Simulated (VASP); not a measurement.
# MnH2O2 (P-3m1) in VASP: notebook

MnH2O2 is run at these levels: r2SCAN+U; tasks: single point.

All numbers are computed with VASP 6.6.1; they aren't measurements. Logs are shortened: lines on timing, memory, paths and dates and some standing lists are left out, and cuts for length are marked.

### Step 1. The cell of the first run

The structure is trigonal, space group P-3m1 (No. 164). The conventional cell has a = 3.250 Å, b = 3.250 Å, c = 4.480 Å, α = 90.00°, β = 90.00°, γ = 120.00°. Mn (site symmetry -3m) has 6 O at 2.13 Å and 6 H at 2.74 Å within 2.8 Å. Within 1.3 Å of H (site symmetry 3m) lie 1 O at 0.99 Å. Within 1.3 Å of O (site symmetry 3m) lie 1 H at 0.99 Å.

### Step 2. Single point, r2SCAN+U, collinear spin, ferromagnetic start

POSCAR reads:

```
MnH2O2
1.0
    3.2500000000      0.0000000000      0.0000000000
   -1.6250000000      2.8145800000      0.0000000000
    0.0000000000      0.0000000000      4.4800000000
Mn H O
1 2 2
Direct
    0.0000000000      0.0000000000      0.0000000000
    0.3333333333      0.6666666667      0.4460000000
    0.6666666667      0.3333333333      0.5540000000
    0.3333333333      0.6666666667      0.2260000000
    0.6666666667      0.3333333333      0.7740000000
```

INCAR.step1 reads:

```
SYSTEM = MnH2O2
PREC = Accurate
ENCUT = 660
ISMEAR = -1
SIGMA = 0.1
LREAL = .FALSE.
LASPH = .TRUE.
NELM = 200
ISPIN = 2
MAGMOM = 5.2 0 0 0 0
LMAXMIX = 4
LDAU = .TRUE.
LDAUTYPE = 2
LDAUL = 2 -1 -1
LDAUU = 2 0 0
LDAUJ = 0 0 0
NBANDS = 26
GGA = PE
ALGO = Normal
EDIFF = 1E-5
LWAVE = .TRUE.
LCHARG = .FALSE.
GGA_COMPAT = .FALSE.
```

INCAR.step2 reads:

```
SYSTEM = MnH2O2
PREC = Accurate
ENCUT = 660
EDIFF = 1E-6
ISMEAR = -1
SIGMA = 0.1
LREAL = .FALSE.
LASPH = .TRUE.
NELM = 200
ALGO = Normal
ISIF = 2
LWAVE = .FALSE.
LCHARG = .FALSE.
ISPIN = 2
MAGMOM = 5.2 0 0 0 0
LORBIT = 11
LMAXMIX = 4
LDAU = .TRUE.
LDAUTYPE = 2
LDAUL = 2 -1 -1
LDAUU = 2 0 0
LDAUJ = 0 0 0
LDAUPRINT = 1
METAGGA = R2SCAN
LMIXTAU = .TRUE.
NBANDS = 26
ISTART = 1
GGA_COMPAT = .FALSE.
```

KPOINTS reads:

```
Automatic mesh
0
G
  7 7 5
  0 0 0
```

Potentials or basis: VASP PAW PBE potentials, release 64 (Mn_pv, H, O).

Run with:

```
> cat potpaw_PBE.64/Mn_pv/POTCAR potpaw_PBE.64/H/POTCAR potpaw_PBE.64/O/POTCAR > POTCAR
> cp INCAR.step1 INCAR
> mpirun -np 1 vasp_std > vasp.out
> cp INCAR.step2 INCAR
> mpirun -np 1 vasp_std > vasp.out
```

OUTCAR:

```text
SYSTEM = MnH2O2
   PREC = Accurate
   ENCUT = 660
   EDIFF = 1E-6
   ISMEAR = -1
   LREAL = .FALSE.
   LASPH = .TRUE.
   NELM = 200
   ISIF = 2
   ISPIN = 2
   LORBIT = 11
   METAGGA = R2SCAN
   ISTART = 1

 ion  position               nearest neighbor table
   1  0.000  0.000  0.000-   4 2.13   5 2.13   5 2.13   4 2.13   5 2.13   4 2.13
   2  0.333  0.667  0.446-   4 0.99
   3  0.667  0.333  0.554-   5 0.99
   4  0.333  0.667  0.226-   2 0.99   1 2.13   1 2.13   1 2.13
   5  0.667  0.333  0.774-   3 0.99   1 2.13   1 2.13   1 2.13

  LATTYP: Found a hexagonal cell.
 ALAT       =     3.2500000000
 C/A-ratio  =     1.3784615385

  Lattice vectors:

 A1 = (   3.2500000000,   0.0000000000,   0.0000000000)
 A2 = (  -1.6250000000,   2.8145800000,   0.0000000000)
 A3 = (   0.0000000000,   0.0000000000,   4.4800000000)

Analysis of symmetry for initial positions (statically):
=====================================================================
 Subroutine PRICEL returns:
 Original cell was already a primitive cell.

 Routine SETGRP: Setting up the symmetry group for a
 hexagonal supercell.

 Subroutine GETGRP returns: Found 12 space group operations
 (whereof 12 operations were pure point group operations)
 out of a pool of 24 trial point group operations.

The static configuration has the point symmetry D_3d.

Analysis of symmetry for dynamics (positions and initial velocities):
=====================================================================
 Subroutine PRICEL returns:
 Original cell was already a primitive cell.

 Routine SETGRP: Setting up the symmetry group for a
 hexagonal supercell.

 Subroutine GETGRP returns: Found 12 space group operations
 (whereof 12 operations were pure point group operations)
 out of a pool of 24 trial point group operations.

The dynamic configuration has the point symmetry D_3d.

Analysis of structural, dynamic, and magnetic symmetry:
=====================================================================
 Subroutine PRICEL returns:
 Original cell was already a primitive cell.

 Routine SETGRP: Setting up the symmetry group for a
 hexagonal supercell.

 Subroutine GETGRP returns: Found 12 space group operations
 (whereof 12 operations were pure point group operations)
 out of a pool of 24 trial point group operations.

The overall configuration has the point symmetry D_3d.

 Subroutine INISYM returns: Found 12 space group operations
 (whereof 12 operations are pure point group operations),
 and found     1 'primitive' translations

----------------------------------------------------------------------------------------

                                     Primitive cell

  volume of cell :      40.9803

  direct lattice vectors                    reciprocal lattice vectors
     3.250000000  0.000000000  0.000000000     0.307692308  0.177646398  0.000000000
    -1.625000000  2.814580000  0.000000000     0.000000000  0.355292797  0.000000000
     0.000000000  0.000000000  4.480000000     0.000000000  0.000000000  0.223214286

  length of vectors
     3.250000000  3.249997781  4.480000000     0.355292554  0.355292797  0.223214286

  position of ions in fractional coordinates (direct lattice)
     0.000000000  0.000000000  0.000000000
     0.333333333  0.666666667  0.446000000
     0.666666667  0.333333333  0.554000000
     0.333333333  0.666666667  0.226000000
     0.666666667  0.333333333  0.774000000

  ion indices of the primitive-cell ions
   primitive index   ion index
                 1           1
                 2           2
                 3           3
                 4           4
                 5           5

[... 85 lines left out ...]
   EFERMI =   0.00;   METHOD = LEGACY
   ISMEAR =    -1;   SIGMA  =   0.10  broadening in eV -4-tet -1-fermi 0-gaus
   EFERMI_NEDOS =   21; number of points for ismear=-14 and -15
   IALGO  =     38    algorithm
   IMIX   =      4    mixing-type and parameters
     AMIX     =   0.40;   BMIX     =  1.00
     AMIX_MAG =   1.60;   BMIX_MAG =  1.00
  volume/ion in A,a.u.               =       8.20        55.31
  Fermi-wavevector in a.u.,A,eV,Ry     =   1.424528  2.691968 27.610044  2.029281
  Thomas-Fermi vector in A             =   2.545010
   LORBIT       =     11    0 simple, 1 ext, 2 COOP (PROOUT), +10 PAW based schemes
 LDA+U is selected, type is set to LDAUTYPE =  2
   angular momentum for each species LDAUL =     2   -1   -1
   U (eV)           for each species LDAUU =   2.0  0.0  0.0
   J (eV)           for each species LDAUJ =   0.0  0.0  0.0
   METAGGA = R2SCAN    functional components
   LHFCALC =     F    Hartree Fock is set to
   AEXX    =    0.0000 exact exchange contribution
   IVDW    =     0    specifies the selected vdW correction
   LEPSILON=     F    determine dielectric tensor
   LRPA    =     F    only Hartree local field effects (RPA)
 spin polarized calculation
  energy-cutoff  :      660.00
  volume of cell :       40.98
 maximum number of plane-waves:      1594
 NGX is ok and might be reduce to    28

atom =   1  type =  1  l = 2

 onsite density matrix

spin component  1

  0.9595 -0.0000  0.0000 -0.0216 -0.0000
 -0.0000  0.9655  0.0000 -0.0000 -0.0216
  0.0000  0.0000  0.9320  0.0000 -0.0000
 -0.0216 -0.0000  0.0000  0.9655  0.0000
 -0.0000 -0.0216 -0.0000  0.0000  0.9595

spin component  2

  0.0443  0.0000 -0.0000 -0.0337 -0.0000
  0.0000  0.0579  0.0000  0.0000 -0.0337
 -0.0000  0.0000  0.0088  0.0000 -0.0000
 -0.0337  0.0000  0.0000  0.0579  0.0000
 -0.0000 -0.0337 -0.0000  0.0000  0.0443

 occupancies and eigenvectors

  o =  0.0088  v =  0.0000  0.0000  0.0000  0.0000  0.0000  0.0000 -0.0000 -1.0000  0.0000 -0.0000      0.0000  0.0000  0.0000  0.0000  0.0000  0.0000  0.0000  0.0000  0.0000  0.0000
  o =  0.0167  v =  0.0000  0.0000  0.0000  0.0000  0.0000 -0.0000  0.6338 -0.0000 -0.0000  0.7735      0.0000  0.0000  0.0000  0.0000  0.0000  0.0000  0.0000  0.0000  0.0000  0.0000
  o =  0.0167  v =  0.0000  0.0000  0.0000  0.0000  0.0000 -0.7735 -0.0000  0.0000 -0.6338 -0.0000      0.0000  0.0000  0.0000  0.0000  0.0000  0.0000  0.0000  0.0000  0.0000  0.0000
  o =  0.0855  v =  0.0000  0.0000  0.0000  0.0000  0.0000 -0.0000 -0.7735 -0.0000  0.0000  0.6338      0.0000  0.0000  0.0000  0.0000  0.0000  0.0000  0.0000  0.0000  0.0000  0.0000
  o =  0.0855  v =  0.0000  0.0000  0.0000  0.0000  0.0000 -0.6338  0.0000  0.0000  0.7735 -0.0000      0.0000  0.0000  0.0000  0.0000  0.0000  0.0000  0.0000  0.0000  0.0000  0.0000
  o =  0.9320  v =  0.0000  0.0000  1.0000  0.0000  0.0001  0.0000  0.0000  0.0000  0.0000  0.0000      0.0000  0.0000  0.0000  0.0000  0.0000  0.0000  0.0000  0.0000  0.0000  0.0000
  o =  0.9407  v =  0.0000  0.6567 -0.0001 -0.0000  0.7542  0.0000  0.0000  0.0000  0.0000  0.0000      0.0000  0.0000  0.0000  0.0000  0.0000  0.0000  0.0000  0.0000  0.0000  0.0000
  o =  0.9407  v = -0.7542  0.0000  0.0000 -0.6567 -0.0000  0.0000  0.0000  0.0000  0.0000  0.0000      0.0000  0.0000  0.0000  0.0000  0.0000  0.0000  0.0000  0.0000  0.0000  0.0000
  o =  0.9843  v =  0.0000 -0.7542 -0.0000 -0.0000  0.6567  0.0000  0.0000  0.0000  0.0000  0.0000      0.0000  0.0000  0.0000  0.0000  0.0000  0.0000  0.0000  0.0000  0.0000  0.0000
  o =  0.9843  v =  0.6567  0.0000  0.0000 -0.7542 -0.0000  0.0000  0.0000  0.0000  0.0000  0.0000      0.0000  0.0000  0.0000  0.0000  0.0000  0.0000  0.0000  0.0000  0.0000  0.0000

 number of electron      26.9999998 magnetization       5.0000001

 Free energy of the ion-electron system (eV)
  ---------------------------------------------------
  ext. energy  EPLUGINS =         0.00000000
  ---------------------------------------------------
  free energy    TOTEN  =       -40.10509321 eV

  energy without entropy =      -40.10507361  energy(sigma->0) =      -40.10508341

 E-fermi :   5.0474     XC(G=0): -11.1071

 val. band max:        4.1487969675   @ k =   0.0000   0.0000   0.4000
 cond. band min:       5.6428394756   @ k =   0.0000   0.0000   0.0000
 fundamental gap:      1.4940425081
 Fermi energy:         5.0474131872

 spin component 1

 k-point     1 :       0.0000    0.0000    0.0000
  band No.  band energies     occupation
      1     -47.4119      1.00000
      2     -47.3293      1.00000
      3     -47.3293      1.00000
      4     -18.1644      1.00000
      5     -16.7766      1.00000
      6      -6.0148      1.00000
[... 1337 lines left out ...]
     24      21.2078      0.00000
     25      24.8107      0.00000

 [... further k-points ...]

 [bands above 25 left out]

------------------------ aborting loop because EDIFF is reached ----------------------------------------

  FORCE on cell =-STRESS in cart. coord.  units (eV):
  Direction    XX          YY          ZZ          XY          YZ          ZX
  --------------------------------------------------------------------------------------
  -------------------------------------------------------------------------------------
  Total        2.7602904      2.7602854      0.7331816     -0.0000000      0.0000000      0.0000000
  in kB      107.9171311    107.9169346     28.6646846     -0.0000000      0.0000000      0.0000000
  external PRESSURE =      81.4995835 kB  Pullay stress =       0.0000000 kB

 VOLUME and BASIS-vectors are now :
 -----------------------------------------------------------------------------
  energy-cutoff  :      660.00
  volume of cell :       40.98
      direct lattice vectors                 reciprocal lattice vectors
     3.250000000  0.000000000  0.000000000     0.307692308  0.177646398  0.000000000
    -1.625000000  2.814580000  0.000000000     0.000000000  0.355292797  0.000000000
     0.000000000  0.000000000  4.480000000     0.000000000  0.000000000  0.223214286

 POSITION                                       TOTAL-FORCE (eV/Angst)
 -----------------------------------------------------------------------------------
      0.00000      0.00000      0.00000        -0.000000      0.000000      0.000000
     -0.00000      1.87639      1.99808        -0.000000      0.000000     -0.835057
      1.62500      0.93819      2.48192        -0.000000      0.000000      0.835057
     -0.00000      1.87639      1.01248         0.000000     -0.000000      1.813330
      1.62500      0.93819      3.46752         0.000000      0.000000     -1.813330
 -----------------------------------------------------------------------------------
    total drift:                                0.000000     -0.000000      0.000000

  FREE ENERGIE OF THE ION-ELECTRON SYSTEM (eV)
  ---------------------------------------------------
  free  energy   TOTEN  =       -40.1050932061 eV

  energy  without entropy=      -40.1050736140  energy(sigma->0) =      -40.10508341

 total charge

# of ion       s       p       d       tot
------------------------------------------
    1        0.214   6.194   4.975  11.384
    2        0.602   0.125   0.000   0.728
    3        0.602   0.125   0.000   0.728
    4        1.559   3.606   0.000   5.165
    5        1.559   3.606   0.000   5.165
--------------------------------------------------
tot          4.537  13.656   4.975  23.168

 magnetization (x)

# of ion       s       p       d       tot
------------------------------------------
    1        0.021   0.024   4.560   4.606
    2        0.005   0.002   0.000   0.008
    3        0.005   0.002   0.000   0.008
    4        0.016   0.059   0.000   0.075
    5        0.016   0.059   0.000   0.075
--------------------------------------------------
tot          0.063   0.146   4.560   4.770
```

It took 3.9 min on 1 thread of Intel Xeon 8259CL, shared host; peak memory 0.26 GiB.

What came out:

* Free energy: -40.1051 eV
* Pressure: 8.1 GPa
* Largest force: 1.813 eV/Å
* Band gap on the k mesh: 1.49 eV (least direct gap 1.67 eV)
* Net moment: 5.00 μB per cell
* Site moments: Mn +4.61; H +0.01; O +0.07 μB
* Valence electrons inside the program's atomic spheres: Mn 11.38; H 0.73; O 5.17

Forces on the atoms (eV/Å):
```
Mn   0.000  0.000  0.000
H    0.000  0.000 -0.835
H    0.000  0.000  0.835
O    0.000  0.000  1.813
O    0.000  0.000 -1.813
```

Stress tensor (GPa, compression positive):
```
10.79  0.00  0.00
 0.00 10.79  0.00
 0.00  0.00  2.87
```

Levels at points of the mesh, in eV from the valence-band top:
Spin up:
| k point | band 12 | band 13 | band 14 | band 15 | band 16 | band 17 | band 18 | band 19 | band 20 | band 21 |
| --- | --- | --- | --- | --- | --- | --- | --- | --- | --- | --- |
| (0.00, 0.00, 0.00) | -2.86 | -2.86 | -2.60 | -0.17 | -0.17 | 1.49 | 5.20 | 10.66 | 14.05 | 14.05 |
Spin down:
```csv
k point,band 8,band 9,band 10,band 11,band 12,band 13,band 14,band 15
"(0.00, 0.00, 0.00)",-4.52,-4.52,-3.09,-3.09,2.16,4.59,4.59,4.66
```

Eigenvalues of the final occupation matrices:
| site | spin | trace | eigenvalues |
| --- | --- | --- | --- |
| site 1 d | 1 | 4.78 | 0.93 0.94 0.94 0.98 0.98 |
| site 1 d | 2 | 0.21 | 0.01 0.02 0.02 0.09 0.09 |

Caveat: the stress differs along the axes, from 3 to 11 GPa; the PAW data sets were made with another functional, which shifts forces and pressure a little; a cell with one magnetic atom can't hold antiferromagnetic order, which such compounds often take. The state reached can hang on the start; a lower one may exist.

### Step 3. Single point, r2SCAN+U, collinear spin, ferromagnetic start

POSCAR is that of step 2.

INCAR.step1 reads:

```
  ALGO = Normal
  EDIFF = 1E-5
  ENCUT = 660
  GGA = PE
  GGA_COMPAT = False
  ISMEAR = -1
  ISPIN = 2
  LASPH = True
  LCHARG = False
  LDAU = True
  LDAUJ = 0 0 0
  LDAUL = 2 -1 -1
  LDAUTYPE = 2
  LDAUU = 4 0 0
  LMAXMIX = 4
  LREAL = False
  LWAVE = True
  MAGMOM = 5.2 0 0 0 0
  NBANDS = 26
  NELM = 200
  PREC = Accurate
  SIGMA = 0.1
```

INCAR.step2 reads:

```
  ALGO = Normal
  EDIFF = 1E-6
  ENCUT = 660
  GGA_COMPAT = False
  ISIF = 2
  ISMEAR = -1
  ISPIN = 2
  ISTART = 1
  LASPH = True
  LCHARG = False
  LDAU = True
  LDAUJ = 0 0 0
  LDAUL = 2 -1 -1
  LDAUPRINT = 1
  LDAUTYPE = 2
  LDAUU = 4 0 0
  LMAXMIX = 4
  LMIXTAU = True
  LORBIT = 11
  LREAL = False
  LWAVE = False
  MAGMOM = 5.2 0 0 0 0
  METAGGA = R2SCAN
  NBANDS = 26
  NELM = 200
  PREC = Accurate
  SIGMA = 0.1
```

KPOINTS reads:

```
k-points
0
Gamma
  7 7 5
```

Potentials or basis: VASP PAW PBE potentials, release 64 (Mn_pv, H, O).

Run with:

```
> cat potpaw_PBE.64/Mn_pv/POTCAR potpaw_PBE.64/H/POTCAR potpaw_PBE.64/O/POTCAR > POTCAR
> cp INCAR.step1 INCAR
> mpirun -np 1 vasp_std > vasp.out
> cp INCAR.step2 INCAR
> mpirun -np 1 vasp_std > vasp.out
```

Run time: 4.8 min. Hardware: 1 thread of Intel Xeon 8259CL, shared host; peak memory 0.25 GiB.

The run converged. Its results:

| Quantity | Value |
| --- | --- |
| Free energy | -39.7256 eV |
| Pressure | 9.0 GPa |
| Largest force | 1.923 eV/Å |
| Band gap on the k mesh | 2.01 eV (least direct gap 2.19 eV) |
| Net moment | 5.00 μB per cell |
| Site moments | Mn +4.66; H +0.01; O +0.06 μB |
| Valence electrons inside the program's atomic spheres | Mn 11.39; H 0.73; O 5.17 |

Forces on the atoms (eV/Å):
```
Mn   0.000  0.000  0.000
H    0.000  0.000 -0.863
H    0.000  0.000  0.863
O    0.000  0.000  1.923
O    0.000  0.000 -1.923
```

Stress tensor (GPa, compression positive):
```
11.79  0.00  0.00
 0.00 11.79  0.00
 0.00  0.00  3.42
```

Levels at points of the mesh, in eV from the valence-band top:
Spin up:
| k point | band 12 | band 13 | band 14 | band 15 | band 16 | band 17 | band 18 | band 19 | band 20 | band 21 |
| --- | --- | --- | --- | --- | --- | --- | --- | --- | --- | --- |
| (0.00, 0.00, 0.00) | -2.86 | -2.79 | -2.79 | -0.18 | -0.18 | 2.01 | 5.71 | 11.19 | 14.55 | 14.55 |
Spin down:
| k point | band 8 | band 9 | band 10 | band 11 | band 12 | band 13 | band 14 | band 15 |
| --- | --- | --- | --- | --- | --- | --- | --- | --- |
| (0.00, 0.00, 0.00) | -3.91 | -3.91 | -2.58 | -2.58 | 2.67 | 5.99 | 5.99 | 6.00 |

Eigenvalues of the final occupation matrices:
```csv
site,spin,trace,eigenvalues
site 1 d,1,4.81,0.94 0.95 0.95 0.99 0.99
site 1 d,2,0.19,0.01 0.01 0.01 0.08 0.08
```

Caveat: the stress differs along the axes, from 3 to 12 GPa; the PAW data sets were made with another functional, which shifts forces and pressure a little; a cell with one magnetic atom can't hold antiferromagnetic order, which such compounds often take. A k mesh can miss the band edges.
